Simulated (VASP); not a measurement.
# Rh (P6_3/mmc) in VASP: notebook

The runs below take Rh through single point, with r2SCAN.

Everything below comes from runs of VASP 6.6.1. Logs are shortened: lines on timing, memory, paths and dates and some standing lists are left out, and cuts for length are marked.

## (1) The cell of the first run

Symmetry: P6_3/mmc, No. 194, hexagonal system. Conventional cell: a = 2.812 Å, b = 2.812 Å, c = 4.001 Å, α = 90.00°, β = 90.00°, γ = 120.00°. Within 3.4 Å of Rh (site symmetry -6m2) lie 12 Rh at 2.58 to 2.81 Å.

This isn't the form of Rh at room conditions, which is fcc.

## (2) Single point, r2SCAN (strain +0.040 along x and y, -0.080 along z)

POSCAR reads:

```
Rh
1.0
    2.8117889124      0.0000000000      0.0000000000
   -1.4058944562      2.4350806282      0.0000000000
    0.0000000000      0.0000000000      4.0007278411
Rh
2
Direct
    0.6666666667      0.3333333333      0.7500000000
    0.3333333333      0.6666666667      0.2500000000
```

INCAR.step1 reads:

```
SYSTEM = Rh
PREC = Accurate
ENCUT = 520
ISMEAR = 0
SIGMA = 0.15
LREAL = .FALSE.
LASPH = .TRUE.
NELM = 80
NBANDS = 22
GGA = PE
ALGO = Normal
EDIFF = 1E-4
LWAVE = .TRUE.
LCHARG = .FALSE.
```

INCAR.step2 reads:

```
SYSTEM = Rh
PREC = Accurate
ENCUT = 520
EDIFF = 1E-6
ISMEAR = 0
SIGMA = 0.15
LREAL = .FALSE.
LASPH = .TRUE.
NELM = 80
ALGO = Normal
ISIF = 2
LWAVE = .FALSE.
LCHARG = .TRUE.
METAGGA = R2SCAN
LMIXTAU = .TRUE.
LELF = .TRUE.
LVHAR = .TRUE.
NBANDS = 22
ISTART = 1
```

KPOINTS reads:

```
Automatic mesh
0
G
  24 24 14
  0 0 0
```

Potentials or basis: VASP PAW PBE potentials, release 64 (Rh_pv).

Launch:

```console
> cat potpaw_PBE.64/Rh_pv/POTCAR > POTCAR
> cp INCAR.step1 INCAR
> mpirun -np 1 vasp_std > vasp.out
> cp INCAR.step2 INCAR
> mpirun -np 1 vasp_std > vasp.out
```

OUTCAR:

```text
SYSTEM = Rh
   PREC = Accurate
   ENCUT = 520
   EDIFF = 1E-6
   ISMEAR = 0
   LREAL = .FALSE.
   LASPH = .TRUE.
   NELM = 80
   ISIF = 2
   METAGGA = R2SCAN
   ISTART = 1

 ion  position               nearest neighbor table
   1  0.667  0.333  0.750-   2 2.58   2 2.58   2 2.58   2 2.58   2 2.58   2 2.58
   2  0.333  0.667  0.250-   1 2.58   1 2.58   1 2.58   1 2.58   1 2.58   1 2.58

  LATTYP: Found a hexagonal cell.
 ALAT       =     2.8117889124
 C/A-ratio  =     1.4228407486

  Lattice vectors:

 A1 = (   2.8117889124,   0.0000000000,   0.0000000000)
 A2 = (  -1.4058944562,   2.4350806282,   0.0000000000)
 A3 = (   0.0000000000,   0.0000000000,   4.0007278411)

Analysis of symmetry for initial positions (statically):
=====================================================================
 Subroutine PRICEL returns:
 Original cell was already a primitive cell.

 Routine SETGRP: Setting up the symmetry group for a
 hexagonal supercell.

 Subroutine GETGRP returns: Found 24 space group operations
 (whereof 12 operations were pure point group operations)
 out of a pool of 24 trial point group operations.

The static configuration has the point symmetry D_3d.
 The point group associated with its full space group is D_6h.

Analysis of symmetry for dynamics (positions and initial velocities):
=====================================================================
 Subroutine PRICEL returns:
 Original cell was already a primitive cell.

 Routine SETGRP: Setting up the symmetry group for a
 hexagonal supercell.

 Subroutine GETGRP returns: Found 24 space group operations
 (whereof 12 operations were pure point group operations)
 out of a pool of 24 trial point group operations.

The dynamic configuration has the point symmetry D_3d.
 The point group associated with its full space group is D_6h.

 Subroutine INISYM returns: Found 24 space group operations
 (whereof 12 operations are pure point group operations),
 and found     1 'primitive' translations

----------------------------------------------------------------------------------------

                                     Primitive cell

  volume of cell :      27.3927

  direct lattice vectors                    reciprocal lattice vectors
     2.811788912  0.000000000  0.000000000     0.355645474  0.205332010  0.000000000
    -1.405894456  2.435080628  0.000000000     0.000000000  0.410664020  0.000000000
     0.000000000  0.000000000  4.000727841     0.000000000  0.000000000  0.249954518

  length of vectors
     2.811788912  2.811788912  4.000727841     0.410664020  0.410664020  0.249954518

  position of ions in fractional coordinates (direct lattice)
     0.666666667  0.333333333  0.750000000
     0.333333333  0.666666667  0.250000000

  ion indices of the primitive-cell ions
   primitive index   ion index
                 1           1
                 2           2

----------------------------------------------------------------------------------------

 KPOINTS: Automatic mesh

Automatic generation of k-mesh.
 Grid dimensions read from file:
 generate k-points for:   24   24   14

 Generating k-lattice:

  Cartesian coordinates                     Fractional coordinates (reciprocal lattice)
     0.014818561  0.008555500  0.000000000     0.041666667  0.000000000  0.000000000
     0.000000000  0.017111001  0.000000000     0.000000000  0.041666667  0.000000000
     0.000000000  0.000000000  0.017853894     0.000000000  0.000000000  0.071428571

  Length of vectors
     0.017111001  0.017111001  0.017853894

  Shift w.r.t. Gamma in fractional coordinates (k-lattice)
     0.000000000  0.000000000  0.000000000

 Subroutine IBZKPT returns following result:
 ===========================================

 Found    488 irreducible k-points:

 Following reciprocal coordinates:
            Coordinates               Weight
  0.000000  0.000000  0.000000      1.000000
  0.041667  0.000000  0.000000      6.000000
  0.083333  0.000000  0.000000      6.000000
  0.125000  0.000000  0.000000      6.000000
  0.166667  0.000000  0.000000      6.000000
  0.208333  0.000000  0.000000      6.000000
[... 16 lines left out ...]
  0.416667  0.041667  0.000000     12.000000
  0.458333  0.041667  0.000000     12.000000
 [... further k-points ...]
   k-points           NKPTS =    488   k-points in BZ     NKDIM =    488   number of bands    NBANDS=     22
   number of dos      NEDOS =    301   number of ions     NIONS =      2
   total plane-waves  NPLWV =  17280
   dimension x,y,z NGX =    24 NGY =   24 NGZ =   30
   dimension x,y,z NGXF=    48 NGYF=   48 NGZF=   60
   ions per type =               2
   NGX,Y,Z   is equivalent  to a cutoff of  14.19, 14.19, 12.47 a.u.
   NGXF,Y,Z  is equivalent  to a cutoff of  28.38, 28.38, 24.93 a.u.
 SYSTEM =  Rh
   PREC   = accura    normal or accurate (medium, high low for compatibility)
   ISTART =      1    job   : 0-new  1-cont  2-samecut
   ICHARG =      0    charge: 1-file 2-atom 10-const
   ISPIN  =      1    spin polarized calculation?
   LNONCOLLINEAR =      F non collinear calculations
   LSORBIT =      F    spin-orbit coupling
   LASPH  =      T    aspherical Exc in radial PAW
   ENCUT  =  520.0 eV  38.22 Ry    6.18 a.u.   5.23  5.23  7.44*2*pi/ulx,y,z
   NELM   =     80;   NELMIN=  2; NELMDL=  0     # of ELM steps
   EDIFF  = 0.1E-05   stopping-criterion for ELM
   LREAL  =      F    real-space projection
   EDIFFG = 0.1E-04   stopping-criterion for IOM
   NSW    =      0    number of steps for IOM
   IBRION =     -1    ionic relax: 0-MD 1-quasi-New 2-CG
   NFREE  =      0    steps in history (QN), initial steepest desc. (CG)
   ISIF   =      2    stress and relaxation
   ISYM   =      2    0-nonsym 1-usesym 2-fastsym
   POTIM  = 0.5000    time-step for ionic-motion
   TEBEG  =    0.0;   TEEND  =   0.0 temperature during run
   PSTRESS=    0.0 pullay stress
   NELECT =      30.0000    total number of electrons
   NUPDOWN=      -1.0000    fix difference up-down
   EMIN   =  10.00;   EMAX   =-10.00  energy-range for DOS
   EFERMI =   0.00;   METHOD = LEGACY
   ISMEAR =     0;   SIGMA  =   0.15  broadening in eV -4-tet -1-fermi 0-gaus
   EFERMI_NEDOS =   21; number of points for ismear=-14 and -15
   IALGO  =     38    algorithm
   IMIX   =      4    mixing-type and parameters
     AMIX     =   0.40;   BMIX     =  1.00
     AMIX_MAG =   1.60;   BMIX_MAG =  1.00
  volume/ion in A,a.u.               =      13.70        92.43
  Fermi-wavevector in a.u.,A,eV,Ry     =   1.687473  3.188862 38.743486  2.847566
  Thomas-Fermi vector in A             =   2.769953
   LORBIT       =      0    0 simple, 1 ext, 2 COOP (PROOUT), +10 PAW based schemes
   METAGGA = R2SCAN    functional components
   LHFCALC =     F    Hartree Fock is set to
   AEXX    =    0.0000 exact exchange contribution
   IVDW    =     0    specifies the selected vdW correction
   LEPSILON=     F    determine dielectric tensor
   LRPA    =     F    only Hartree local field effects (RPA)
 non-spin polarized calculation
 Gauss-broadening in eV      SIGMA  =   0.15
  energy-cutoff  :      520.00
  volume of cell :       27.39
 maximum number of plane-waves:       752
 NGX is ok and might be reduce to    24

 number of electron      29.9999991 magnetization

 Free energy of the ion-electron system (eV)
  ---------------------------------------------------
  ext. energy  EPLUGINS =         0.00000000
  ---------------------------------------------------
  free energy    TOTEN  =       -47.96872479 eV

  energy without entropy =      -47.92784482  energy(sigma->0) =      -47.94828480

 E-fermi :  11.9244     XC(G=0): -15.2054

 val. band max:       11.9236827808   @ k =   0.2500   0.0833   0.3571
 cond. band min:      11.9246079890   @ k =   0.0833   0.0000   0.4286
 fundamental gap:      0.0009252082
 Fermi energy:        11.9244026845

 k-point     1 :       0.0000    0.0000    0.0000
  band No.  band energies     occupation
      1     -36.9760      2.00000
      2     -36.1684      2.00000
      3     -36.1684      2.00000
      4     -35.9452      2.00000
      5     -35.9452      2.00000
      6     -35.9198      2.00000
[... 14 lines left out ...]
     21      29.2953      0.00000
     22      29.2964      0.00000

 k-point     2 :       0.0417    0.0000    0.0000
  band No.  band energies     occupation
      1     -36.9713      2.00000
      2     -36.1746      2.00000
      3     -36.1713      2.00000
      4     -35.9523      2.00000
      5     -35.9455      2.00000
      6     -35.9231      2.00000
[... 14 lines left out ...]
     21      29.2954      0.00000
     22      29.2970      0.00000

 k-point     3 :       0.0833    0.0000    0.0000
  band No.  band energies     occupation
      1     -36.9573      2.00000
      2     -36.1930      2.00000
      3     -36.1797      2.00000
      4     -35.9731      2.00000
      5     -35.9464      2.00000
      6     -35.9330      2.00000
[... 14 lines left out ...]
     21      29.2954      0.00000
     22      29.2969      0.00000

 k-point     4 :       0.1250    0.0000    0.0000
  band No.  band energies     occupation
      1     -36.9343      2.00000
      2     -36.2223      2.00000
      3     -36.1928      2.00000
      4     -36.0060      2.00000
      5     -35.9495      2.00000
      6     -35.9482      2.00000
[... 14 lines left out ...]
     21      29.2954      0.00000
     22      29.2967      0.00000

 k-point     5 :       0.1667    0.0000    0.0000
  band No.  band energies     occupation
      1     -36.9032      2.00000
      2     -36.2607      2.00000
      3     -36.2095      2.00000
      4     -36.0483      2.00000
      5     -35.9721      2.00000
      6     -35.9509      2.00000
[... 417 lines left out ...]
 k-point    22 :       0.3750    0.0417    0.0000
  band No.  band energies     occupation
      1     -36.6444      2.00000
      2     -36.5047      2.00000
      3     -36.3195      2.00000
      4     -36.2877      2.00000
      5     -36.1773      2.00000
      6     -35.9786      2.00000
[... 14 lines left out ...]
     21      24.7411      0.00000
     22      28.2799      0.00000

 k-point    23 :       0.4167    0.0417    0.0000
  band No.  band energies     occupation
      1     -36.6042      2.00000
      2     -36.5299      2.00000
      3     -36.3296      2.00000
      4     -36.3102      2.00000
      5     -36.2121      2.00000
      6     -35.9816      2.00000
[... 14 lines left out ...]
     21      24.2283      0.00000
     22      27.8493      0.00000

 k-point    24 :       0.4583    0.0417    0.0000
  band No.  band energies     occupation
      1     -36.5802      2.00000
      2     -36.5430      2.00000
      3     -36.3351      2.00000
      4     -36.3216      2.00000
      5     -36.2333      2.00000
      6     -35.9831      2.00000
[... 14 lines left out ...]
     21      24.6210      0.00000
     22      27.5628      0.00000

 [... further k-points ...]

------------------------ aborting loop because EDIFF is reached ----------------------------------------

  FORCE on cell =-STRESS in cart. coord.  units (eV):
  Direction    XX          YY          ZZ          XY          YZ          ZX
  --------------------------------------------------------------------------------------
  -------------------------------------------------------------------------------------
  Total       -0.3437400     -0.3437400      4.9011609      0.0000000      0.0000000     -0.0000000
  in kB      -20.1050683    -20.1050683    286.6648693      0.0000000      0.0000000     -0.0000000
  external PRESSURE =      82.1515776 kB  Pullay stress =       0.0000000 kB

 VOLUME and BASIS-vectors are now :
 -----------------------------------------------------------------------------
  energy-cutoff  :      520.00
  volume of cell :       27.39
      direct lattice vectors                 reciprocal lattice vectors
     2.811788912  0.000000000  0.000000000     0.355645474  0.205332010  0.000000000
    -1.405894456  2.435080628  0.000000000     0.000000000  0.410664020  0.000000000
     0.000000000  0.000000000  4.000727841     0.000000000  0.000000000  0.249954518

 POSITION                                       TOTAL-FORCE (eV/Angst)
 -----------------------------------------------------------------------------------
      1.40589      0.81169      3.00055         0.000000      0.000000      0.000000
     -0.00000      1.62339      1.00018         0.000000     -0.000000      0.000000
 -----------------------------------------------------------------------------------
    total drift:                               -0.000000      0.000000     -0.000000

  FREE ENERGIE OF THE ION-ELECTRON SYSTEM (eV)
  ---------------------------------------------------
  free  energy   TOTEN  =       -47.9687247908 eV

  energy  without entropy=      -47.9278448165  energy(sigma->0) =      -47.94828480
```

Wall time 4.5 min (1 thread of Intel Xeon 6975P-C (Granite Rapids), shared host); peak memory 0.33 GiB.

Results:

```yaml
Free_energy: -47.9687 eV
Pressure: 8.2 GPa
Band_gap_on_the_k_mesh: zero (bands 15 and 16 overlap by 1.90 eV)
```

Levels at points of the mesh, in eV from the Fermi level:
```
           k point  band 13  band 14  band 15  band 16  band 17  band 18
(0.00, 0.00, 0.00)    -2.46    -2.46    -2.20     0.16     0.16     2.45
(0.50, 0.00, 0.00)    -1.69    -0.24     0.38     1.12     2.80     4.89
(0.00, 0.00, 0.50)    -2.70    -2.70    -0.28    -0.28    -0.28    -0.28
(0.50, 0.00, 0.50)    -0.42    -0.42     0.19     0.19     2.73     2.73
```

Caveat: the cell differs from its parent crystal (strain +0.040 along x and y, -0.080 along z); the stress differs along the axes, from -2 to 29 GPa; the PAW data sets were made with another functional, which shifts forces and pressure a little.

## (3) Single point, r2SCAN (strain -0.040 along x and y, +0.080 along z)

POSCAR reads:

```
Rh
1.0
    2.5954974576      0.0000000000      0.0000000000
   -1.2977487288      2.2477667337      0.0000000000
    0.0000000000      0.0000000000      4.6965065961
Rh
2
Direct
    0.6666666667      0.3333333333      0.7500000000
    0.3333333333      0.6666666667      0.2500000000
```

INCAR.step1 reads:

```
PREC     = Accurate       # precision mode
ENCUT    = 520            # plane-wave cutoff, eV
ISMEAR   = 0              # smearing method
SIGMA    = 0.15           # smearing width, eV
LREAL    = False          # projectors in reciprocal space
LASPH    = True           # aspherical terms in the spheres
NELM     = 60             # most SCF steps
NBANDS   = 22             # bands
GGA      = PE             # functional
ALGO     = Normal         # electronic algorithm
EDIFF    = 1E-4           # SCF threshold, eV
LWAVE    = True           # write WAVECAR
LCHARG   = False          # write CHGCAR
```

INCAR.step2 reads:

```
PREC     = Accurate       # precision mode
ENCUT    = 520            # plane-wave cutoff, eV
EDIFF    = 1E-6           # SCF threshold, eV
ISMEAR   = 0              # smearing method
SIGMA    = 0.15           # smearing width, eV
LREAL    = False          # projectors in reciprocal space
LASPH    = True           # aspherical terms in the spheres
NELM     = 60             # most SCF steps
ALGO     = Normal         # electronic algorithm
ISIF     = 2              # what is computed and relaxed
LWAVE    = False          # write WAVECAR
LCHARG   = False          # write CHGCAR
METAGGA  = R2SCAN         # meta-GGA
LMIXTAU  = True         
NBANDS   = 22             # bands
ISTART   = 1
```

KPOINTS reads:

```
regular mesh
0
Gamma
  24 24 14
```

Potentials or basis: VASP PAW PBE potentials, release 64 (Rh_pv).

Launch:

```console
> cat potpaw_PBE.64/Rh_pv/POTCAR > POTCAR
> cp INCAR.step1 INCAR
> mpirun -np 1 vasp_std > vasp.out
> cp INCAR.step2 INCAR
> mpirun -np 1 vasp_std > vasp.out
```

Wall time 5.4 min (1 thread of Intel Xeon 6975P-C (Granite Rapids), shared host); peak memory 0.33 GiB.

Results (log left out):

- Free energy: -47.9862 eV
- Pressure: 6.6 GPa
- Band gap on the k mesh: zero (bands 15 and 16 overlap by 2.78 eV)

Stress tensor (GPa, compression positive):
```
 17.88   0.00   0.00
  0.00  17.88   0.00
  0.00   0.00 -16.10
```

Levels at points of the mesh, in eV from the Fermi level:
```csv
k point,band 13,band 14,band 15,band 16,band 17,band 18
"(0.00, 0.00, 0.00)",-2.75,-1.13,-1.13,-0.09,0.30,0.30
"(0.50, 0.00, 0.00)",-1.66,0.38,1.11,1.27,3.57,5.85
"(0.00, 0.00, 0.50)",-3.06,-3.06,-0.25,-0.25,-0.25,-0.25
"(0.50, 0.00, 0.50)",-0.18,-0.18,1.20,1.20,3.10,3.10
```

Caveat: the cell differs from its parent crystal (strain -0.040 along x and y, +0.080 along z); the stress differs along the axes, from -16 to 18 GPa; the PAW data sets were made with another functional, which shifts forces and pressure a little.
